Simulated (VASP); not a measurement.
# BeS in VASP: further runs, part 2 of 2

VASP 6.6.1. Earlier steps stand in the parts before.

### Step 3. Single point, PBE (one atom moved)

Input file INCAR:

```
ALGO = Normal
EDIFF = 1E-6
ENCUT = 600
GGA = PE
GGA_COMPAT = False
ISIF = 2
ISMEAR = 0
LASPH = True
LCHARG = False
LREAL = False
LWAVE = False
NBANDS = 11
NELM = 120
PREC = Accurate
SIGMA = 0.02
```

Input file KPOINTS:

```
k-points
0
Gamma
  8 8 8
```

Input file POSCAR:

```
BeS
1.0
    0.0000000000      2.4250000000      2.4250000000
    2.4250000000      0.0000000000      2.4250000000
    2.4250000000      2.4250000000      0.0000000000
Be S
1 1
Direct
    0.0000000000      0.0000000000      0.0000000000
    0.7685567010      0.7685567010      0.7314432990
```

Potentials or basis: VASP PAW PBE potentials, release 64 (Be, S).

On the command line:

```bash
cat potpaw_PBE.64/Be/POTCAR potpaw_PBE.64/S/POTCAR > POTCAR
mpirun -np 1 vasp_std > vasp.out
```

OUTCAR:

```text
EDIFF = 1E-6
   ENCUT = 600
   GGA = PE
   ISIF = 2
   ISMEAR = 0
   LASPH = True
   LREAL = False
   NELM = 120
   PREC = Accurate

 ion  position               nearest neighbor table
   1  0.000  0.000  0.000-   2 2.05   2 2.05   2 2.15   2 2.15
   2  0.769  0.769  0.731-   1 2.05   1 2.05   1 2.15   1 2.15

  LATTYP: Found a face centered cubic cell.
 ALAT       =     4.8500000000

  Lattice vectors:

 A1 = (   0.0000000000,   2.4250000000,   2.4250000000)
 A2 = (   2.4250000000,   0.0000000000,   2.4250000000)
 A3 = (   2.4250000000,   2.4250000000,   0.0000000000)

Analysis of symmetry for initial positions (statically):
=====================================================================
 Subroutine PRICEL returns:
 Original cell was already a primitive cell.

 Routine SETGRP: Setting up the symmetry group for a
 face centered cubic supercell.

 Subroutine GETGRP returns: Found  4 space group operations
 (whereof  4 operations were pure point group operations)
 out of a pool of 48 trial point group operations.

The static configuration has the point symmetry C_2v.

Analysis of symmetry for dynamics (positions and initial velocities):
=====================================================================
 Subroutine PRICEL returns:
 Original cell was already a primitive cell.

 Routine SETGRP: Setting up the symmetry group for a
 face centered cubic supercell.

 Subroutine GETGRP returns: Found  4 space group operations
 (whereof  4 operations were pure point group operations)
 out of a pool of 48 trial point group operations.

The dynamic configuration has the point symmetry C_2v.

 Subroutine INISYM returns: Found  4 space group operations
 (whereof  4 operations are pure point group operations),
 and found     1 'primitive' translations

----------------------------------------------------------------------------------------
[... 118 lines left out ...]
   GGA     = PE    functional components
   LHFCALC =     F    Hartree Fock is set to
   AEXX    =    0.0000 exact exchange contribution
   IVDW    =     0    specifies the selected vdW correction
   LEPSILON=     F    determine dielectric tensor
   LRPA    =     F    only Hartree local field effects (RPA)
 non-spin polarized calculation
 Gauss-broadening in eV      SIGMA  =   0.02
  energy-cutoff  :      600.00
  volume of cell :       28.52
 maximum number of plane-waves:       961
   NGX = 13   NGY = 13   NGZ = 13

 number of electron       7.9999999 magnetization

 Free energy of the ion-electron system (eV)
  ---------------------------------------------------
  ext. energy  EPLUGINS =         0.00000000
  ---------------------------------------------------
  free energy    TOTEN  =        -9.97725730 eV

  energy without entropy =       -9.97725730  energy(sigma->0) =       -9.97725730

 E-fermi :   4.6158     XC(G=0):  -9.7303

 val. band max:        4.4491553568   @ k =   0.0000   0.0000   0.0000
 cond. band min:       7.2625252674   @ k =   0.0000   0.5000   0.5000
 fundamental gap:      2.8133699106
 Fermi energy:         4.6158004626

 k-point     1 :       0.0000    0.0000    0.0000
  band No.  band energies     occupation
      1      -9.5201      2.00000
      2       3.8440      2.00000
      3       4.1954      2.00000
      4       4.4492      2.00000
      5       9.7546      0.00000
      6       9.7875      0.00000
      7      10.0095      0.00000
      8      10.0905      0.00000
      9      16.9802      0.00000
     10      17.0004      0.00000
     11      18.9738      0.00000
[... 309 lines left out ...]
 k-point    24 :      -0.3750    0.1250    0.0000
  band No.  band energies     occupation
      1      -7.9568      2.00000
      2      -1.0337      2.00000
      3       2.3941      2.00000
      4       2.8275      2.00000
      5       9.9799      0.00000
      6      10.7652      0.00000
      7      11.4895      0.00000
      8      14.8184      0.00000
      9      16.7638      0.00000
     10      18.3557      0.00000
     11      20.4729      0.00000

 [... further k-points ...]

------------------------ aborting loop because EDIFF is reached ----------------------------------------

  FORCE on cell =-STRESS in cart. coord.  units (eV):
  Direction    XX          YY          ZZ          XY          YZ          ZX
  --------------------------------------------------------------------------------------
  -------------------------------------------------------------------------------------
  Total        0.3781892      0.3781892      0.3174570      0.4079429      0.0000000      0.0000000
  in kB       21.2448910     21.2448910     17.8332377     22.9163135      0.0000000      0.0000000
  external PRESSURE =      20.1076733 kB  Pullay stress =       0.0000000 kB

 VOLUME and BASIS-vectors are now :
 -----------------------------------------------------------------------------
  energy-cutoff  :      600.00
  volume of cell :       28.52
      direct lattice vectors                 reciprocal lattice vectors
     0.000000000  2.425000000  2.425000000    -0.206185567  0.206185567  0.206185567
     2.425000000  0.000000000  2.425000000     0.206185567 -0.206185567  0.206185567
     2.425000000  2.425000000  0.000000000     0.206185567  0.206185567 -0.206185567

 POSITION                                       TOTAL-FORCE (eV/Angst)
 -----------------------------------------------------------------------------------
      0.00000      0.00000      0.00000         0.000000      0.000000      0.751806
      3.63750      3.63750      3.72750        -0.000000     -0.000000     -0.751806
 -----------------------------------------------------------------------------------
    total drift:                               -0.000000     -0.000000     -0.000002

  FREE ENERGIE OF THE ION-ELECTRON SYSTEM (eV)
  ---------------------------------------------------
  free  energy   TOTEN  =        -9.9772573025 eV

  energy  without entropy=       -9.9772573025  energy(sigma->0) =       -9.97725730
```

OSZICAR:

```text
N       E                     dE             d eps       ncg     rms          rms(c)
DAV:   1     0.232487135140E+02    0.23249E+02   -0.42357E+03  2090   0.706E+02
DAV:   2    -0.882758739835E+01   -0.32076E+02   -0.30663E+02  2794   0.124E+02
DAV:   3    -0.101479525687E+02   -0.13204E+01   -0.13181E+01  2732   0.251E+01
DAV:   4    -0.101560110575E+02   -0.80585E-02   -0.80566E-02  2616   0.226E+00
DAV:   5    -0.101560746269E+02   -0.63569E-04   -0.63569E-04  2709   0.193E-01    0.568E+00
DAV:   6    -0.100173257433E+02    0.13875E+00   -0.12189E-01  2449   0.168E+00    0.387E+00
DAV:   7    -0.997590544768E+01    0.41420E-01   -0.12139E-01  2645   0.185E+00    0.103E+00
DAV:   8    -0.997712768282E+01   -0.12222E-02   -0.69544E-03  2687   0.439E-01    0.156E-01
DAV:   9    -0.997720911290E+01   -0.81430E-04   -0.52701E-04  2578   0.149E-01    0.294E-02
DAV:  10    -0.997724849883E+01   -0.39386E-04   -0.61441E-05  2552   0.457E-02    0.114E-02
DAV:  11    -0.997725703938E+01   -0.85405E-05   -0.15541E-05  2562   0.224E-02    0.857E-03
DAV:  12    -0.997725730247E+01   -0.26309E-06   -0.34415E-07  2236   0.427E-03
   1 F= -.99772573E+01 E0= -.99772573E+01  d E =-.155471E-34
```

Wall time 60 s (1 thread of Intel Xeon 8259CL, shared host); peak memory 0.17 GiB.

Results:

- Free energy: -9.9773 eV
- Pressure: 2.0 GPa
- Largest force: 0.752 eV/Å
- Band gap on the k mesh: 2.81 eV (least direct gap 5.31 eV)

Forces in eV/Å, atoms in the order of the input:
```
Be   0.000  0.000  0.752
S    0.000  0.000 -0.752
```

Caveat: the cell differs from its parent crystal (one atom moved).

### Step 4. Single point, PBE (one atom moved)

Input file INCAR:

```
SYSTEM = BeS
  PREC = Accurate
  ENCUT = 600
  EDIFF = 1E-6
  ISMEAR = 0
  SIGMA = 0.02
  LREAL = .False.
  LASPH = .True.
  NELM = 120
  ALGO = Normal
  ISIF = 2
  LWAVE = .False.
  LCHARG = .False.
  GGA = PE
  NBANDS = 11
  GGA_COMPAT = .False.
```

Input file KPOINTS:

```
regular mesh
0
Gamma
  8 8 8
  0 0 0
```

Edit POSCAR of step 3 so:

```diff
@@ -9,2 +9,2 @@
     0.0000000000      0.0000000000      0.0000000000
-    0.7685567010      0.7685567010      0.7314432990
+    0.7574948454      0.7564144330      0.7517134021
```

On the command line:

```bash
cat potpaw_PBE.64/Be/POTCAR potpaw_PBE.64/S/POTCAR > POTCAR
mpirun -np 1 vasp_std > vasp.out
```

Wall time 2.5 min (1 thread of Intel Xeon 8259CL, shared host); peak memory 0.23 GiB.

It converged, with:

```
Free energy            : -10.0022 eV
Pressure               : 1.7 GPa
Largest force          : 0.409 eV/Å
Band gap on the k mesh : 2.99 eV (least direct gap 5.51 eV)
```

Forces on the atoms (eV/Å):
```
Be   0.189  0.208  0.297
S   -0.189 -0.208 -0.297
```

Stress tensor (GPa, compression positive):
```
1.71 0.90 0.64
0.90 1.71 0.59
0.64 0.59 1.68
```

Levels at points of the mesh, in eV from the valence-band top:
| k point | band 1 | band 2 | band 3 | band 4 | band 5 | band 6 | band 7 | band 8 | band 9 |
| --- | --- | --- | --- | --- | --- | --- | --- | --- | --- |
| (0.00, 0.00, 0.00) | -13.80 | -0.29 | -0.05 | 0.00 | 5.51 | 5.53 | 5.63 | 5.79 | 12.70 |
| (0.50, 0.00, 0.00) | -12.19 | -5.87 | -1.28 | -1.05 | 5.35 | 6.23 | 6.59 | 11.04 | 14.70 |
| (0.00, 0.50, 0.00) | -12.19 | -5.87 | -1.28 | -1.04 | 5.35 | 6.23 | 6.61 | 11.05 | 14.69 |
| (0.00, 0.00, 0.50) | -12.19 | -5.89 | -1.28 | -1.02 | 5.36 | 6.24 | 6.65 | 11.08 | 14.66 |
| (0.50, 0.50, 0.50) | -12.20 | -5.96 | -1.14 | -1.08 | 5.38 | 6.50 | 6.59 | 11.21 | 14.74 |
| (0.50, 0.50, 0.00) | -11.65 | -5.13 | -2.81 | -2.69 | 3.00 | 4.81 | 12.63 | 12.72 | 15.41 |
| (0.00, 0.50, 0.50) | -11.65 | -5.13 | -2.78 | -2.72 | 2.99 | 4.80 | 12.65 | 12.71 | 15.43 |
| (0.50, 0.00, 0.50) | -11.65 | -5.13 | -2.79 | -2.71 | 2.99 | 4.80 | 12.65 | 12.71 | 15.43 |

Caveat: the cell differs from its parent crystal (one atom moved). A k mesh can miss the band edges.

### Step 5. Overview

```tsv
cell	gap on the mesh (eV)	pressure (GPa)	largest force (eV/Å)
a = 3.411, b = 3.275 Å, angles 58.6, 60.0, 58.6°, 2 atoms, atomic positions A	2.77	14.1	2.58
a = 3.429 Å, angles 60.0°, 2 atoms, atomic positions B	2.81	2.0	0.75
a = 3.429 Å, angles 60.0°, 2 atoms, atomic positions C	2.99	1.7	0.41
```

Alike in all rows: task single point; level PBE; potentials or basis VASP PAW PBE potentials, release 64 (Be, S); no spin polarisation; k mesh 8 × 8 × 8; cutoff (eV) 600; smearing gaussian 0.02 eV.

Caveats: the cell stands under pressure (at least some runs); forces of over 1 eV/Å act on the atoms, so gaps and moduli don't describe the material at rest (at least some runs).

Absolute energies hang on the potentials; compare differences alone.
